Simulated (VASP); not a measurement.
Here is a VASP 6.6.1 calculation.

INCAR

```
PREC     = Accurate       # precision mode
ENCUT    = 500            # plane-wave cutoff, eV
EDIFF    = 1E-6           # SCF threshold, eV
ISMEAR   = -1             # smearing method
SIGMA    = 0.2            # smearing width, eV
LREAL    = F              # projectors in reciprocal space
LASPH    = T              # aspherical terms in the spheres
NELM     = 120            # most SCF steps
ALGO     = Normal         # electronic algorithm
ISIF     = 2              # what is computed and relaxed
LWAVE    = F              # write WAVECAR
LCHARG   = F              # write CHGCAR
GGA      = PS             # functional
NBANDS   = 11             # bands
GGA_COMPAT= F
```

The input KPOINTS:

```
Automatic mesh
0
Gamma
  5 5 5
```

Contents of POSCAR:

```
Sr
1.0
    4.8395793000      0.0000000000      0.0000000000
    0.0000000000      4.8395793000      0.0000000000
    0.0000000000      0.0000000000      4.8395793000
Sr
1
Direct
    0.0000000000      0.0000000000      0.0000000000
```

Potentials or basis: VASP PAW PBE potentials, release 64 (Sr_sv).

Command:

```bash
$ cat potpaw_PBE.64/Sr_sv/POTCAR > POTCAR
$ mpirun -np 1 vasp_std > vasp.out
```

Estimate the band gap on the k mesh.

zero (band 5 reaches -0.01 eV, above the bottom of band 6 at -0.42 eV).

Estimate the pressure.

-1.6 GPa.

Caveat: the PAW data sets were made with another functional, which shifts forces and pressure a little.

Time and hardware: the PBEsol single point behind this took 14 s on one MPI rank of Intel Xeon Platinum 8488C (Sapphire Rapids). The host was shared with other jobs.
